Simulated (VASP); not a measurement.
# SiNi2 (P6_3/mmc) in VASP: further runs

SiNi2 is run at these levels: r2SCAN; tasks: single point.

Everything below comes from runs of VASP 6.6.1. Logs are shortened: lines on timing, memory, paths and dates and some standing lists are left out, and cuts for length are marked.

## Step 1: The cell of the first run

The structure is hexagonal, space group P6_3/mmc (No. 194). Conventional cell: a = 3.947 Å, b = 3.947 Å, c = 5.025 Å, α = 90.00°, β = 90.00°, γ = 120.00°. Within 3.0 Å of Si (site symmetry -6m2) lie 11 Ni at 2.28 to 2.60 Å. Within 3.3 Å of Ni (site symmetry -3m) lie 8 Ni at 2.51 to 2.60 Å and 6 Si at 2.60 Å. Ni (site symmetry -6m2) has 5 Si at 2.28 to 2.51 Å and 6 Ni at 2.60 Å within 3.0 Å.

## Step 2: Single point, r2SCAN (equal strain along all axes, cell held: +2.0 %)

File POSCAR:

```
SiNi2
1.0
    3.9469363960      0.0000000000      0.0000000000
   -1.9734681980      3.4181471861      0.0000000000
    0.0000000000      0.0000000000      5.0253474335
Si Ni
2 4
Direct
    0.3333333333      0.6666666667      0.7500000000
    0.6666666667      0.3333333333      0.2500000000
    0.0000000000      0.0000000000      0.0000000000
    0.0000000000      0.0000000000      0.5000000000
    0.3333333333      0.6666666667      0.2500000000
    0.6666666667      0.3333333333      0.7500000000
```

File INCAR.step1:

```
PREC = Accurate
ENCUT = 520
ISMEAR = 0
SIGMA = 0.1
LREAL = F
LASPH = T
NELM = 60
NBANDS = 33
GGA = PE
ALGO = Normal
EDIFF = 1E-4
LWAVE = T
LCHARG = F
```

File INCAR.step2:

```
PREC = Accurate
ENCUT = 520
EDIFF = 1E-7
ISMEAR = 0
SIGMA = 0.1
LREAL = F
LASPH = T
NELM = 60
ALGO = Normal
ISIF = 2
LWAVE = F
LCHARG = F
METAGGA = R2SCAN
LMIXTAU = T
NBANDS = 33
ISTART = 1
```

File KPOINTS:

```
Automatic mesh
0
Gamma
  12 12 8
```

Potentials or basis: VASP PAW PBE potentials, release 64 (Si, Ni).

Started as:

```console
$ cat potpaw_PBE.64/Si/POTCAR potpaw_PBE.64/Ni/POTCAR > POTCAR
$ cp INCAR.step1 INCAR
$ mpirun -np 1 vasp_std > vasp.out
$ cp INCAR.step2 INCAR
$ mpirun -np 1 vasp_std > vasp.out
```

OUTCAR:

```text
PREC = Accurate
   ENCUT = 520
   EDIFF = 1E-7
   ISMEAR = 0
   LREAL = F
   LASPH = T
   NELM = 60
   ISIF = 2
   METAGGA = R2SCAN
   ISTART = 1

 ion  position               nearest neighbor table
   1  0.333  0.667  0.750-   6 2.28   6 2.28   6 2.28   5 2.51   5 2.51   3 2.60   4 2.60   4 2.60
                             3 2.60   4 2.60   3 2.60
   2  0.667  0.333  0.250-   5 2.28   5 2.28   5 2.28   6 2.51   6 2.51   3 2.60   4 2.60   3 2.60
                             4 2.60   3 2.60   4 2.60
   3  0.000  0.000  0.000-   4 2.51   4 2.51   1 2.60   5 2.60   6 2.60   2 2.60   2 2.60   6 2.60
                             1 2.60   5 2.60   2 2.60   6 2.60   1 2.60   5 2.60
   4  0.000  0.000  0.500-   3 2.51   3 2.51   1 2.60   5 2.60   6 2.60   2 2.60   2 2.60   6 2.60
                             1 2.60   5 2.60   2 2.60   6 2.60   1 2.60   5 2.60
   5  0.333  0.667  0.250-   2 2.28   2 2.28   2 2.28   1 2.51   1 2.51   3 2.60   4 2.60   4 2.60
                             3 2.60   4 2.60   3 2.60
   6  0.667  0.333  0.750-   1 2.28   1 2.28   1 2.28   2 2.51   2 2.51   3 2.60   4 2.60   3 2.60
                             4 2.60   3 2.60   4 2.60

  LATTYP: Found a hexagonal cell.
 ALAT       =     3.9469363960
 C/A-ratio  =     1.2732273666

  Lattice vectors:

 A1 = (   3.9469363960,   0.0000000000,   0.0000000000)
 A2 = (  -1.9734681980,   3.4181471861,   0.0000000000)
 A3 = (   0.0000000000,   0.0000000000,   5.0253474335)

Analysis of symmetry for initial positions (statically):
=====================================================================
 Subroutine PRICEL returns:
 Original cell was already a primitive cell.

 Routine SETGRP: Setting up the symmetry group for a
 hexagonal supercell.

 Subroutine GETGRP returns: Found 24 space group operations
 (whereof 12 operations were pure point group operations)
 out of a pool of 24 trial point group operations.

The static configuration has the point symmetry D_3d.
 The point group associated with its full space group is D_6h.

Analysis of symmetry for dynamics (positions and initial velocities):
=====================================================================
 Subroutine PRICEL returns:
 Original cell was already a primitive cell.

 Routine SETGRP: Setting up the symmetry group for a
 hexagonal supercell.

 Subroutine GETGRP returns: Found 24 space group operations
 (whereof 12 operations were pure point group operations)
 out of a pool of 24 trial point group operations.

The dynamic configuration has the point symmetry D_3d.
 The point group associated with its full space group is D_6h.

 Subroutine INISYM returns: Found 24 space group operations
[... 111 lines left out ...]
   ISIF   =      2    stress and relaxation
   ISYM   =      2    0-nonsym 1-usesym 2-fastsym
   POTIM  = 0.5000    time-step for ionic-motion
   TEBEG  =    0.0;   TEEND  =   0.0 temperature during run
   PSTRESS=    0.0 pullay stress
   NELECT =      48.0000    total number of electrons
   NUPDOWN=      -1.0000    fix difference up-down
   EMIN   =  10.00;   EMAX   =-10.00  energy-range for DOS
   EFERMI =   0.00;   METHOD = LEGACY
   ISMEAR =     0;   SIGMA  =   0.10  broadening in eV -4-tet -1-fermi 0-gaus
   EFERMI_NEDOS =   21; number of points for ismear=-14 and -15
   IALGO  =     38    algorithm
   IMIX   =      4    mixing-type and parameters
     AMIX     =   0.40;   BMIX     =  1.00
     AMIX_MAG =   1.60;   BMIX_MAG =  1.00
  volume/ion in A,a.u.               =      11.30        76.25
  Fermi-wavevector in a.u.,A,eV,Ry     =   1.459093  2.757286 28.966148  2.128952
  Thomas-Fermi vector in A             =   2.575700
   LORBIT       =      0    0 simple, 1 ext, 2 COOP (PROOUT), +10 PAW based schemes
   METAGGA = R2SCAN    functional components
   LHFCALC =     F    Hartree Fock is set to
   AEXX    =    0.0000 exact exchange contribution
   IVDW    =     0    specifies the selected vdW correction
   LEPSILON=     F    determine dielectric tensor
   LRPA    =     F    only Hartree local field effects (RPA)
 non-spin polarized calculation
 Gauss-broadening in eV      SIGMA  =   0.10
  energy-cutoff  :      520.00
  volume of cell :       67.80
 maximum number of plane-waves:      1860
 NGX is ok and might be reduce to    30

 number of electron      48.0000039 magnetization

 Free energy of the ion-electron system (eV)
  ---------------------------------------------------
  ext. energy  EPLUGINS =         0.00000000
  ---------------------------------------------------
  free energy    TOTEN  =       -68.11536694 eV

  energy without entropy =      -68.09759946  energy(sigma->0) =      -68.10648320

 E-fermi :  10.4406     XC(G=0): -13.7868

 val. band max:       10.4350614265   @ k =   0.2500   0.0000   0.3750
 cond. band min:      10.4475686705   @ k =   0.2500   0.0833   0.2500
 fundamental gap:      0.0125072440
 Fermi energy:        10.4405643355

 k-point     1 :       0.0000    0.0000    0.0000
  band No.  band energies     occupation
      1      -2.4314      2.00000
      2       2.0833      2.00000
      3       3.9250      2.00000
      4       5.3886      2.00000
      5       5.3886      2.00000
      6       6.5607      2.00000
[... 853 lines left out ...]
     32      17.8471      0.00000
     33      18.9947      0.00000

 [... further k-points ...]

------------------------ aborting loop because EDIFF is reached ----------------------------------------

  FORCE on cell =-STRESS in cart. coord.  units (eV):
  Direction    XX          YY          ZZ          XY          YZ          ZX
  --------------------------------------------------------------------------------------
  -------------------------------------------------------------------------------------
  Total       -5.1309059     -5.1309059     -4.3017745      0.0000000      0.0000000      0.0000000
  in kB     -121.2516491   -121.2516491   -101.6579255      0.0000000      0.0000000      0.0000000
  external PRESSURE =    -114.7204079 kB  Pullay stress =       0.0000000 kB

 VOLUME and BASIS-vectors are now :
 -----------------------------------------------------------------------------
  energy-cutoff  :      520.00
  volume of cell :       67.80
      direct lattice vectors                 reciprocal lattice vectors
     3.946936396  0.000000000  0.000000000     0.253361063  0.146278078  0.000000000
    -1.973468198  3.418147186  0.000000000     0.000000000  0.292556156  0.000000000
     0.000000000  0.000000000  5.025347434     0.000000000  0.000000000  0.198991217

 POSITION                                       TOTAL-FORCE (eV/Angst)
 -----------------------------------------------------------------------------------
     -0.00000      2.27876      3.76901         0.000000      0.000000      0.000000
      1.97347      1.13938      1.25634        -0.000000      0.000000      0.000000
      0.00000      0.00000      0.00000        -0.000000      0.000000      0.000000
      0.00000      0.00000      2.51267        -0.000000      0.000000      0.000000
     -0.00000      2.27876      1.25634        -0.000000      0.000000      0.000000
      1.97347      1.13938      3.76901         0.000000     -0.000000      0.000000
 -----------------------------------------------------------------------------------
    total drift:                                0.000000     -0.000000     -0.000000

  FREE ENERGIE OF THE ION-ELECTRON SYSTEM (eV)
  ---------------------------------------------------
  free  energy   TOTEN  =       -68.1153669427 eV

  energy  without entropy=      -68.0975994595  energy(sigma->0) =      -68.10648320
```

OUTCAR.step1:

```text
PREC = Accurate
   ENCUT = 520
   ISMEAR = 0
   LREAL = F
[... 1110 lines left out ...]
      0.00000      0.00000      0.00000         0.000000      0.000000      0.000000
      0.00000      0.00000      2.51267         0.000000      0.000000      0.000000
     -0.00000      2.27876      1.25634         0.000000      0.000000      0.000000
      1.97347      1.13938      3.76901         0.000000     -0.000000     -0.000000
 -----------------------------------------------------------------------------------
    total drift:                                0.000000     -0.000000     -0.000000

  FREE ENERGIE OF THE ION-ELECTRON SYSTEM (eV)
  ---------------------------------------------------
  free  energy   TOTEN  =       -35.7449787039 eV

  energy  without entropy=      -35.7263172288  energy(sigma->0) =      -35.73564797
```

Run time: 13 min. Hardware: 1 thread of Intel Xeon Platinum 8488C (Sapphire Rapids), shared host; peak memory 0.3 GiB.

Results:

* Free energy: -68.1154 eV
* Pressure: -11.5 GPa
* Band gap on the k mesh: zero (bands 24 and 25 overlap by 3.43 eV)

Levels at points of the mesh, in eV from the Fermi level:
| k point | band 21 | band 22 | band 23 | band 24 | band 25 | band 26 | band 27 | band 28 |
| --- | --- | --- | --- | --- | --- | --- | --- | --- |
| (0.00, 0.00, 0.00) | -0.61 | -0.61 | 0.09 | 2.79 | 2.79 | 2.79 | 2.79 | 2.83 |
| (0.50, 0.00, 0.00) | -1.26 | -1.18 | -1.01 | -0.66 | -0.57 | 1.14 | 1.80 | 3.01 |
| (0.00, 0.00, 0.50) | -1.21 | -1.21 | 2.22 | 2.22 | 3.29 | 3.29 | 3.29 | 3.29 |
| (0.50, 0.00, 0.50) | -1.22 | -1.22 | -0.89 | -0.89 | 0.93 | 0.93 | 2.92 | 2.92 |

Caveat: the cell differs from its parent crystal (equal strain along all axes, cell held: +2.0 %); the cell stands under tension; the PAW data sets were made with another functional, which shifts forces and pressure a little. Spin polarisation is off, so any magnetic state and its effect on volume and gap are missing.

## Step 3: Single point, r2SCAN (equal strain along all axes, cell held: +4.0 %)

Changes to POSCAR since step 2:

```diff
@@ -2,5 +2,5 @@
 1.0
-    3.9469363960      0.0000000000      0.0000000000
-   -1.9734681980      3.4181471861      0.0000000000
-    0.0000000000      0.0000000000      5.0253474335
+    4.0243273058      0.0000000000      0.0000000000
+   -2.0121636529      3.4851696799      0.0000000000
+    0.0000000000      0.0000000000      5.1238836577
 Si Ni
```

File INCAR.step1:

```
PREC = Accurate ; ENCUT = 520
ISMEAR = 0 ; SIGMA = 0.1
LREAL = False ; LASPH = True
NELM = 60 ; NBANDS = 33
GGA = PE ; ALGO = Normal
EDIFF = 1E-4 ; LWAVE = True
LCHARG = False
```

File INCAR.step2:

```
PREC = Accurate ; ENCUT = 520
EDIFF = 1E-7 ; ISMEAR = 0
SIGMA = 0.1 ; LREAL = False
LASPH = True ; NELM = 60
ALGO = Normal ; ISIF = 2
LWAVE = False ; LCHARG = False
METAGGA = R2SCAN ; LMIXTAU = True
NBANDS = 33 ; ISTART = 1
```

KPOINTS is that of step 2.

Potentials or basis: VASP PAW PBE potentials, release 64 (Si, Ni).

Started as:

```console
$ cat potpaw_PBE.64/Si/POTCAR potpaw_PBE.64/Ni/POTCAR > POTCAR
$ cp INCAR.step1 INCAR
$ mpirun -np 1 vasp_std > vasp.out
$ cp INCAR.step2 INCAR
$ mpirun -np 1 vasp_std > vasp.out
```

Run time: 18 min. Hardware: 1 thread of Intel Xeon Platinum 8488C (Sapphire Rapids), shared host; peak memory 0.31 GiB.

It converged, with:

```yaml
Free_energy: -67.7092 eV
Pressure: -20.0 GPa
Band_gap_on_the_k_mesh: zero (bands 24 and 25 overlap by 3.15 eV)
```

Stress tensor (GPa, compression positive):
```
-21.19   0.00   0.00
  0.00 -21.19   0.00
  0.00   0.00 -17.69
```

Levels at points of the mesh, in eV from the Fermi level:
```
           k point  band 21  band 22  band 23  band 24  band 25  band 26  band 27  band 28
(0.00, 0.00, 0.00)    -0.57    -0.57     0.08     2.56     2.63     2.63     2.71     2.71
(0.50, 0.00, 0.00)    -1.15    -1.09    -0.93    -0.61    -0.53     0.95     1.70     2.83
(0.00, 0.00, 0.50)    -1.12    -1.12     1.95     1.95     3.11     3.11     3.11     3.11
(0.50, 0.00, 0.50)    -1.13    -1.13    -0.82    -0.82     0.88     0.88     2.69     2.69
```

Caveat: the cell differs from its parent crystal (equal strain along all axes, cell held: +4.0 %); the cell stands under tension; the PAW data sets were made with another functional, which shifts forces and pressure a little.

## Step 4: Single point, r2SCAN (equal strain along all axes, cell held: +6.0 %)

Changes to POSCAR since step 3:

```diff
@@ -2,5 +2,5 @@
 1.0
-    4.0243273058      0.0000000000      0.0000000000
-   -2.0121636529      3.4851696799      0.0000000000
-    0.0000000000      0.0000000000      5.1238836577
+    4.1017182155      0.0000000000      0.0000000000
+   -2.0508591077      3.5521921738      0.0000000000
+    0.0000000000      0.0000000000      5.2224198819
 Si Ni
```

File INCAR.step1:

```
  ALGO = Normal
  EDIFF = 1E-4
  ENCUT = 520
  GGA = PE
  ISMEAR = 0
  LASPH = T
  LCHARG = F
  LREAL = F
  LWAVE = T
  NBANDS = 33
  NELM = 80
  PREC = Accurate
  SIGMA = 0.1
```

File INCAR.step2:

```
  ALGO = Normal
  EDIFF = 1E-6
  ENCUT = 520
  ISIF = 2
  ISMEAR = 0
  ISTART = 1
  LASPH = T
  LCHARG = T
  LELF = T
  LMIXTAU = T
  LREAL = F
  LVHAR = T
  LWAVE = F
  METAGGA = R2SCAN
  NBANDS = 33
  NELM = 80
  PREC = Accurate
  SIGMA = 0.1
```

File KPOINTS:

```
k-points
0
Gamma
  12 12 8
```

Potentials or basis: VASP PAW PBE potentials, release 64 (Si, Ni).

Started as:

```console
$ cat potpaw_PBE.64/Si/POTCAR potpaw_PBE.64/Ni/POTCAR > POTCAR
$ cp INCAR.step1 INCAR
$ mpirun -np 1 vasp_std > vasp.out
$ cp INCAR.step2 INCAR
$ mpirun -np 1 vasp_std > vasp.out
```

OUTCAR:

```text
EDIFF = 1E-6
   ENCUT = 520
   ISIF = 2
   ISMEAR = 0
   ISTART = 1
   LASPH = T
   LREAL = F
   METAGGA = R2SCAN
   NELM = 80
   PREC = Accurate

 ion  position               nearest neighbor table
   1  0.333  0.667  0.750-   6 2.37   6 2.37   6 2.37   5 2.61   5 2.61   3 2.70   4 2.70   4 2.70
                             3 2.70   4 2.70   3 2.70
   2  0.667  0.333  0.250-   5 2.37   5 2.37   5 2.37   6 2.61   6 2.61   3 2.70   4 2.70   3 2.70
                             4 2.70   3 2.70   4 2.70
   3  0.000  0.000  0.000-   4 2.61   4 2.61   1 2.70   5 2.70   6 2.70   2 2.70   1 2.70   5 2.70
                             2 2.70   6 2.70   2 2.70   6 2.70   1 2.70   5 2.70
   4  0.000  0.000  0.500-   3 2.61   3 2.61   1 2.70   5 2.70   6 2.70   2 2.70   1 2.70   5 2.70
[... 1080 lines left out ...]
  Total      -13.1020207    -13.1020207    -10.8718392     -0.0000000      0.0000000     -0.0000000
  in kB     -275.8765611   -275.8765611   -228.9177878     -0.0000000      0.0000000     -0.0000000
  external PRESSURE =    -260.2236367 kB  Pullay stress =       0.0000000 kB

 VOLUME and BASIS-vectors are now :
 -----------------------------------------------------------------------------
  energy-cutoff  :      520.00
  volume of cell :       76.09
      direct lattice vectors                 reciprocal lattice vectors
     4.101718216  0.000000000  0.000000000     0.243800268  0.140758150  0.000000000
    -2.050859108  3.552192174  0.000000000     0.000000000  0.281516301  0.000000000
     0.000000000  0.000000000  5.222419882     0.000000000  0.000000000  0.191482114

 POSITION                                       TOTAL-FORCE (eV/Angst)
 -----------------------------------------------------------------------------------
     -0.00000      2.36813      3.91681        -0.000000     -0.000000      0.000000
      2.05086      1.18406      1.30560        -0.000000      0.000000      0.000000
      0.00000      0.00000      0.00000        -0.000000      0.000000      0.000000
      0.00000      0.00000      2.61121        -0.000000      0.000000      0.000000
     -0.00000      2.36813      1.30560        -0.000000      0.000000      0.000000
      2.05086      1.18406      3.91681         0.000000      0.000000      0.000000
 -----------------------------------------------------------------------------------
    total drift:                                0.000000     -0.000000      0.000000

  FREE ENERGIE OF THE ION-ELECTRON SYSTEM (eV)
  ---------------------------------------------------
  free  energy   TOTEN  =       -67.0967136610 eV

  energy  without entropy=      -67.0762519242  energy(sigma->0) =      -67.08648279
```

OUTCAR.step1:

```text
EDIFF = 1E-4
   ENCUT = 520
   GGA = PE
   ISMEAR = 0
[... 1110 lines left out ...]
      0.00000      0.00000      0.00000        -0.000000      0.000000      0.000000
      0.00000      0.00000      2.61121        -0.000000      0.000000      0.000000
     -0.00000      2.36813      1.30560        -0.000000      0.000000      0.000000
      2.05086      1.18406      3.91681         0.000000     -0.000000      0.000000
 -----------------------------------------------------------------------------------
    total drift:                               -0.000000     -0.000000      0.000000

  FREE ENERGIE OF THE ION-ELECTRON SYSTEM (eV)
  ---------------------------------------------------
  free  energy   TOTEN  =       -35.0444352550 eV

  energy  without entropy=      -35.0227280748  energy(sigma->0) =      -35.03358166
```

OSZICAR.step1:

```text
N       E                     dE             d eps       ncg     rms          rms(c)
DAV:   1     0.304849837625E+03    0.30485E+03   -0.20727E+04  6278   0.178E+03
DAV:   2    -0.187483449852E+02   -0.32360E+03   -0.30772E+03  6271   0.354E+02
DAV:   3    -0.391544860201E+02   -0.20406E+02   -0.19150E+02  7099   0.113E+02
DAV:   4    -0.396841031332E+02   -0.52962E+00   -0.52647E+00  7495   0.161E+01
DAV:   5    -0.397035928062E+02   -0.19490E-01   -0.19481E-01  7758   0.291E+00    0.207E+01
DAV:   6    -0.433092525241E+02   -0.36057E+01   -0.70830E+01  7401   0.122E+02    0.268E+01
DAV:   7    -0.350398562564E+02    0.82694E+01   -0.22258E+01  7192   0.877E+01    0.690E+00
DAV:   8    -0.358181241783E+02   -0.77827E+00   -0.64547E+00  7739   0.596E+01    0.105E+01
DAV:   9    -0.350568239436E+02    0.76130E+00   -0.15087E+00  8002   0.379E+01    0.185E+00
DAV:  10    -0.350479615904E+02    0.88624E-02   -0.38230E-01  6751   0.648E+00    0.718E-01
DAV:  11    -0.350448827437E+02    0.30788E-02   -0.19374E-02  8069   0.138E+00    0.358E-01
DAV:  12    -0.350444318691E+02    0.45087E-03   -0.12633E-03  8899   0.432E-01    0.845E-02
DAV:  13    -0.350444352550E+02   -0.33859E-05   -0.36399E-04  6069   0.359E-01
   1 F= -.35044435E+02 E0= -.35033582E+02  d E =-.217072E-01
```

Wall time 8.5 min (1 thread of AMD EPYC 9R45 (Zen 5), shared host); peak memory 0.3 GiB.

Results:

```
Free energy            : -67.0967 eV
Pressure               : -26.0 GPa
Band gap on the k mesh : zero (bands 24 and 25 overlap by 2.88 eV)
```

Levels at points of the mesh, in eV from the Fermi level:
```
           k point  band 20  band 21  band 22  band 23  band 24  band 25  band 26  band 27  band 28  band 29
(0.00, 0.00, 0.00)    -0.98    -0.53    -0.53     0.07     2.32     2.48     2.48     2.63     2.63     3.08
(0.50, 0.00, 0.00)    -1.22    -1.05    -1.01    -0.86    -0.57    -0.50     0.78     1.60     2.65     3.22
(0.00, 0.00, 0.50)    -1.04    -1.04    -1.04     1.69     1.69     2.95     2.95     2.95     2.95     4.07
(0.50, 0.00, 0.50)    -1.35    -1.04    -1.04    -0.77    -0.77     0.83     0.83     2.47     2.47     5.42
```

Caveat: the cell differs from its parent crystal (equal strain along all axes, cell held: +6.0 %); the cell stands under tension; the PAW data sets were made with another functional, which shifts forces and pressure a little. Spin polarisation is off, so any magnetic state and its effect on volume and gap are missing.

## Step 5: Summary

```tsv
cell	gap on the mesh (eV)	pressure (GPa)
a = 3.947, b = 3.947, c = 5.025 Å, angles 90.0, 90.0, 120.0°, 6 atoms	none	-11.5
a = 4.024, b = 4.024, c = 5.124 Å, angles 90.0, 90.0, 120.0°, 6 atoms	none	-20.0
a = 4.102, b = 4.102, c = 5.222 Å, angles 90.0, 90.0, 120.0°, 6 atoms	none	-26.0
```

Alike in all rows: task single point; level r2SCAN; potentials or basis VASP PAW PBE potentials, release 64 (Si, Ni); no spin polarisation; k mesh 12 × 12 × 8; cutoff (eV) 520; smearing gaussian 0.1 eV.

Caveats: the cell stands under tension; the PAW data sets were made with another functional, which shifts forces and pressure a little.

Total energies depend on the potentials used, so only differences within one code and one set of settings carry meaning.
